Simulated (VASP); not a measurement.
# MnO (R-3m) in VASP: relaxation of shape and atoms at fixed volume with PBE+U

Aim: the relaxation of shape and atoms at fixed volume of MnO with PBE+U.

Program: VASP 6.6.1. These are calculated values, not measurements. Logs are shortened: lines on timing, memory, paths and dates and some standing lists are left out, and cuts for length are marked.

## 1. The cell of the first run

Symmetry: R-3m, No. 166, trigonal system. The conventional cell has a = 3.149 Å, b = 3.149 Å, c = 7.591 Å, α = 90.00°, β = 90.00°, γ = 120.00°. Mn (site symmetry -3m) has 6 O at 2.22 Å within 2.9 Å. Within 2.9 Å of O (site symmetry -3m) lie 6 Mn at 2.22 Å.

## 2. Relaxation of shape and atoms at fixed volume, PBE+U, collinear spin, ferromagnetic start

File INCAR:

```
SYSTEM = MnO
ALGO     = Normal         ! electronic algorithm
EDIFF    = 1E-6           ! SCF threshold, eV
EDIFFG   = -0.04          ! ionic threshold
ENCUT    = 600            ! plane-wave cutoff, eV
GGA      = PE             ! functional
IBRION   = 2              ! ionic algorithm
ISIF     = 4              ! what is computed and relaxed
ISMEAR   = 0              ! smearing method
ISPIN    = 2              ! spin polarisation
LASPH    = .True.         ! aspherical terms in the spheres
LCHARG   = .False.        ! write CHGCAR
LDAU     = .True.         ! DFT+U
LDAUJ    = 0 0          
LDAUL    = 2 -1           ! shell
LDAUPRINT= 1            
LDAUTYPE = 2            
LDAUU    = 3.9 0          ! U, eV
LMAXMIX  = 4              ! l up to which the mixer works
LORBIT   = 11             ! projections on sites
LREAL    = .False.        ! projectors in reciprocal space
LWAVE    = .False.        ! write WAVECAR
MAGMOM   = 4.69 0         ! initial moments
NELM     = 150            ! most SCF steps
NSW      = 60             ! ionic steps
PREC     = Accurate       ! precision mode
SIGMA    = 0.05           ! smearing width, eV
```

File KPOINTS:

```
k-points
0
Gamma
  12 12 12
  0 0 0
```

File POSCAR:

```
MnO
1.0
    1.5746099994      0.9091015087      2.5304666694
   -1.5746099994      0.9091015087      2.5304666694
    0.0000000000     -1.8182030124      2.5304666712
Mn O
1 1
Direct
    1.0000000000      0.0000000000      0.0000000000
    0.5000000000      0.5000000000      0.5000000000
```

Potentials or basis: VASP PAW PBE potentials, release 64 (Mn_pv, O).

Started as:

```bash
$ cat potpaw_PBE.64/Mn_pv/POTCAR potpaw_PBE.64/O/POTCAR > POTCAR
$ mpirun -np 1 vasp_std > vasp.out
```

OUTCAR:

```text
SYSTEM = MnO
   EDIFF = 1E-6
   EDIFFG = -0.04
   ENCUT = 600
   GGA = PE
   IBRION = 2
   ISIF = 4
   ISMEAR = 0
   ISPIN = 2
   LASPH = .True.
   LORBIT = 11
   LREAL = .False.
   NELM = 150
   NSW = 60
   PREC = Accurate

 ion  position               nearest neighbor table
   1  0.000  0.000  0.000-   2 2.22   2 2.22   2 2.22   2 2.22   2 2.22   2 2.22
   2  0.500  0.500  0.500-   1 2.22   1 2.22   1 2.22   1 2.22   1 2.22   1 2.22

  LATTYP: Found a trigonal (rhomboedric) cell.
 ALAT       =     3.1159466889
 COS(alpha) =     0.4892645908

  Lattice vectors:

 A1 = (   1.5746099994,   0.9091015087,   2.5304666694)
 A2 = (  -1.5746099994,   0.9091015087,   2.5304666694)
 A3 = (   0.0000000000,  -1.8182030124,   2.5304666712)

Analysis of symmetry for initial positions (statically):
=====================================================================
 Subroutine PRICEL returns:
 Original cell was already a primitive cell.

 Routine SETGRP: Setting up the symmetry group for a
 trigonal (rhombohedral) supercell.

 Subroutine GETGRP returns: Found 12 space group operations
 (whereof 12 operations were pure point group operations)
 out of a pool of 12 trial point group operations.

The static configuration has the point symmetry D_3d.

Analysis of symmetry for dynamics (positions and initial velocities):
=====================================================================
 Subroutine PRICEL returns:
 Original cell was already a primitive cell.

 Routine SETGRP: Setting up the symmetry group for a
 trigonal (rhombohedral) supercell.

 Subroutine GETGRP returns: Found 12 space group operations
 (whereof 12 operations were pure point group operations)
 out of a pool of 12 trial point group operations.

The dynamic configuration has the point symmetry D_3d.

Analysis of structural, dynamic, and magnetic symmetry:
=====================================================================
 Subroutine PRICEL returns:
 Original cell was already a primitive cell.

 Routine SETGRP: Setting up the symmetry group for a
 trigonal (rhombohedral) supercell.

 Subroutine GETGRP returns: Found 12 space group operations
 (whereof 12 operations were pure point group operations)
 out of a pool of 12 trial point group operations.

The overall configuration has the point symmetry D_3d.

 Subroutine INISYM returns: Found 12 space group operations
 (whereof 12 operations are pure point group operations),
 and found     1 'primitive' translations

----------------------------------------------------------------------------------------

                                     Primitive cell

  volume of cell :      21.7339

  direct lattice vectors                    reciprocal lattice vectors
     1.574609999  0.909101509  2.530466669     0.317538946  0.183331196  0.131728008
    -1.574609999  0.909101509  2.530466669    -0.317538946  0.183331196  0.131728008
     0.000000000 -1.818203012  2.530466671     0.000000000 -0.366662392  0.131728008

  length of vectors
     3.115946689  3.115946689  3.115946689     0.389606953  0.389606953  0.389606953

  position of ions in fractional coordinates (direct lattice)
     0.000000000  0.000000000  0.000000000
     0.500000000  0.500000000  0.500000000

  ion indices of the primitive-cell ions
   primitive index   ion index
                 1           1
                 2           2

----------------------------------------------------------------------------------------

 KPOINTS: k-points

Automatic generation of k-mesh.
 Grid dimensions read from file:
 generate k-points for:   12   12   12
[... 67 lines left out ...]
   NSW    =     60    number of steps for IOM
   IBRION =      2    ionic relax: 0-MD 1-quasi-New 2-CG
   NFREE  =      1    steps in history (QN), initial steepest desc. (CG)
   ISIF   =      4    stress and relaxation
   ISYM   =      2    0-nonsym 1-usesym 2-fastsym
   POTIM  = 0.5000    time-step for ionic-motion
   TEBEG  =    0.0;   TEEND  =   0.0 temperature during run
   PSTRESS=    0.0 pullay stress
   NELECT =      19.0000    total number of electrons
   NUPDOWN=      -1.0000    fix difference up-down
   EMIN   =  10.00;   EMAX   =-10.00  energy-range for DOS
   EFERMI =   0.00;   METHOD = LEGACY
   ISMEAR =     0;   SIGMA  =   0.05  broadening in eV -4-tet -1-fermi 0-gaus
   EFERMI_NEDOS =   21; number of points for ismear=-14 and -15
   IALGO  =     38    algorithm
   IMIX   =      4    mixing-type and parameters
     AMIX     =   0.40;   BMIX     =  1.00
     AMIX_MAG =   1.60;   BMIX_MAG =  1.00
  volume/ion in A,a.u.               =      10.87        73.33
  Fermi-wavevector in a.u.,A,eV,Ry     =   1.565358  2.958097 33.338967  2.450345
  Thomas-Fermi vector in A             =   2.667846
   LORBIT       =     11    0 simple, 1 ext, 2 COOP (PROOUT), +10 PAW based schemes
 LDA+U is selected, type is set to LDAUTYPE =  2
   angular momentum for each species LDAUL =     2   -1
   U (eV)           for each species LDAUU =   3.9  0.0
   J (eV)           for each species LDAUJ =   0.0  0.0
   GGA     = PE    functional components
   LHFCALC =     F    Hartree Fock is set to
   AEXX    =    0.0000 exact exchange contribution
   IVDW    =     0    specifies the selected vdW correction
   LEPSILON=     F    determine dielectric tensor
   LRPA    =     F    only Hartree local field effects (RPA)
 conjugate gradient relaxation of ions
 spin polarized calculation
 Gauss-broadening in eV      SIGMA  =   0.05
  energy-cutoff  :      600.00
  volume of cell :       21.73
 maximum number of plane-waves:       745
 NGX is ok and might be reduce to    28

--------------------------------------- Ionic step        1  -------------------------------------------

 number of electron      19.0000001 magnetization       5.0000324

 Free energy of the ion-electron system (eV)
  ---------------------------------------------------
  ext. energy  EPLUGINS =         0.00000000
  ---------------------------------------------------
  free energy    TOTEN  =       -15.44669890 eV

  energy without entropy =      -15.44669860  energy(sigma->0) =      -15.44669875

------------------------ aborting loop because EDIFF is reached ----------------------------------------

  FORCE on cell =-STRESS in cart. coord.  units (eV):
  Direction    XX          YY          ZZ          XY          YZ          ZX
  --------------------------------------------------------------------------------------
  -------------------------------------------------------------------------------------
  Total        1.1608990      1.1608990      1.4908955      0.0000000      0.0000000      0.0000000
  in kB       85.5791091     85.5791091    109.9057829      0.0000000      0.0000000      0.0000000
  external PRESSURE =      93.6880004 kB  Pullay stress =       0.0000000 kB
[... 53 lines left out ...]
  FREE ENERGIE OF THE ION-ELECTRON SYSTEM (eV)
  ---------------------------------------------------
  free  energy   TOTEN  =       -15.4480005687 eV

  energy  without entropy=      -15.4480003304  energy(sigma->0) =      -15.44800045

atom =   1  type =  1  l = 2

 onsite density matrix

spin component  1

  0.9529 -0.0000  0.0000 -0.0176  0.0000
 -0.0000  0.9654 -0.0000  0.0000 -0.0176
  0.0000 -0.0000  0.9405  0.0000  0.0000
 -0.0176  0.0000  0.0000  0.9654 -0.0000
  0.0000 -0.0176  0.0000 -0.0000  0.9529

spin component  2

  0.0378  0.0000 -0.0000 -0.0260  0.0000
  0.0000  0.0562 -0.0000  0.0000 -0.0260
 -0.0000 -0.0000  0.0194  0.0000  0.0000
 -0.0260  0.0000  0.0000  0.0562  0.0000
  0.0000 -0.0260  0.0000  0.0000  0.0378

 occupancies and eigenvectors

  o =  0.0194  v =  0.0000  0.0000  0.0000  0.0000  0.0000  0.0000  0.0000 -1.0000  0.0000  0.0000      0.0000  0.0000  0.0000  0.0000  0.0000  0.0000  0.0000  0.0000  0.0000  0.0000
  o =  0.0194  v =  0.0000  0.0000  0.0000  0.0000  0.0000 -0.8166  0.0000  0.0000 -0.5772  0.0000      0.0000  0.0000  0.0000  0.0000  0.0000  0.0000  0.0000  0.0000  0.0000  0.0000
  o =  0.0194  v =  0.0000  0.0000  0.0000  0.0000  0.0000  0.0000  0.5772  0.0000  0.0000  0.8166      0.0000  0.0000  0.0000  0.0000  0.0000  0.0000  0.0000  0.0000  0.0000  0.0000
  o =  0.0746  v =  0.0000  0.0000  0.0000  0.0000  0.0000  0.5772  0.0000 -0.0000 -0.8166 -0.0000      0.0000  0.0000  0.0000  0.0000  0.0000  0.0000  0.0000  0.0000  0.0000  0.0000
  o =  0.0746  v =  0.0000  0.0000  0.0000  0.0000  0.0000  0.0000 -0.8166  0.0000 -0.0000  0.5772      0.0000  0.0000  0.0000  0.0000  0.0000  0.0000  0.0000  0.0000  0.0000  0.0000
  o =  0.9405  v = -0.8169  0.0000  0.0000 -0.5767  0.0000  0.0000  0.0000  0.0000  0.0000  0.0000      0.0000  0.0000  0.0000  0.0000  0.0000  0.0000  0.0000  0.0000  0.0000  0.0000
  o =  0.9405  v =  0.0000  0.5767 -0.0000  0.0000  0.8169  0.0000  0.0000  0.0000  0.0000  0.0000      0.0000  0.0000  0.0000  0.0000  0.0000  0.0000  0.0000  0.0000  0.0000  0.0000
  o =  0.9405  v =  0.0000  0.0000  1.0000  0.0000  0.0000  0.0000  0.0000  0.0000  0.0000  0.0000      0.0000  0.0000  0.0000  0.0000  0.0000  0.0000  0.0000  0.0000  0.0000  0.0000
  o =  0.9779  v =  0.5767  0.0000  0.0000 -0.8169  0.0000  0.0000  0.0000  0.0000  0.0000  0.0000      0.0000  0.0000  0.0000  0.0000  0.0000  0.0000  0.0000  0.0000  0.0000  0.0000
  o =  0.9779  v =  0.0000  0.8169 -0.0000 -0.0000 -0.5767  0.0000  0.0000  0.0000  0.0000  0.0000      0.0000  0.0000  0.0000  0.0000  0.0000  0.0000  0.0000  0.0000  0.0000  0.0000

--------------------------------------- Ionic step        3  -------------------------------------------

 number of electron      19.0000001 magnetization       5.0000001

 Free energy of the ion-electron system (eV)
  ---------------------------------------------------
  ext. energy  EPLUGINS =         0.00000000
  ---------------------------------------------------
  free energy    TOTEN  =       -15.44845950 eV

  energy without entropy =      -15.44845929  energy(sigma->0) =      -15.44845940

 E-fermi :   7.1875     XC(G=0): -11.8597

 val. band max:        7.0616904300   @ k =   0.5000   0.0000   0.0000
 cond. band min:       7.2925201026   @ k =   0.0000   0.0000   0.0000
 fundamental gap:      0.2308296725
 Fermi energy:         7.1875108171

 spin component 1

 k-point     1 :       0.0000    0.0000    0.0000
  band No.  band energies     occupation
      1     -42.7099      1.00000
      2     -42.7099      1.00000
      3     -42.7092      1.00000
      4     -12.4006      1.00000
      5       2.8446      1.00000
      6       2.8475      1.00000
      7       2.8475      1.00000
      8       3.1874      1.00000
      9       3.1874      1.00000
     10       4.1963      1.00000
     11       4.2018      1.00000
     12       4.2018      1.00000
[... 882 lines left out ...]
  FREE ENERGIE OF THE ION-ELECTRON SYSTEM (eV)
  ---------------------------------------------------
  free  energy   TOTEN  =       -15.4484595042 eV

  energy  without entropy=      -15.4484592859  energy(sigma->0) =      -15.44845940

 reached required accuracy - stopping structural energy minimisation

 total charge

# of ion       s       p       d       tot
------------------------------------------
    1        0.210   6.188   4.965  11.362
    2        1.552   3.463   0.000   5.015
--------------------------------------------------
tot          1.761   9.651   4.965  16.377

 magnetization (x)

# of ion       s       p       d       tot
------------------------------------------
    1        0.033   0.027   4.560   4.620
    2        0.024   0.136   0.000   0.160
--------------------------------------------------
tot          0.057   0.163   4.560   4.779
```

Wall time 5.4 min (1 thread of Intel Xeon Platinum 8488C (Sapphire Rapids), shared host); peak memory 0.27 GiB.

Results:

```
Free energy                                           : -15.4485 eV
Energy gained by relaxing                             : 0.9 meV/atom
Ionic steps                                           : 3
Pressure after relaxing                               : 9.4 GPa
Band gap on the k mesh                                : 0.23 eV (least direct gap 2.78 eV)
Net moment                                            : 5.00 μB per cell
Site moments                                          : Mn +4.62; O +0.16 μB
Valence electrons inside the program's atomic spheres : Mn 11.36; O 5.01
```

Stress tensor (GPa, compression positive):
```
9.45 0.00 0.00
0.00 9.45 0.00
0.00 0.00 9.33
```

The path:
```tsv
step	energy change (eV)	largest force (eV/Å)	pressure (GPa)	volume (Å³)
1	0.0000	0.0000	9.37	21.73
2	-0.0013	0.0000	9.42	21.73
3	-0.0018	0.0000	9.41	21.73
```

Final structure:
```
CELL_PARAMETERS angstrom
1.56575 0.90399 2.55919
-1.56575 0.90399 2.55919
0.00000 -1.80797 2.55919
ATOMIC_POSITIONS crystal
Mn 0.00000 0.00000 0.00000
O 0.50000 0.50000 0.50000
```

Eigenvalues of the final occupation matrices:
```csv
site,spin,trace,eigenvalues
site 1 d,1,4.78,0.94 0.94 0.94 0.98 0.98
site 1 d,2,0.21,0.02 0.02 0.02 0.07 0.07
```

Caveat: a cell with one magnetic atom can't hold antiferromagnetic order, which such compounds often take.
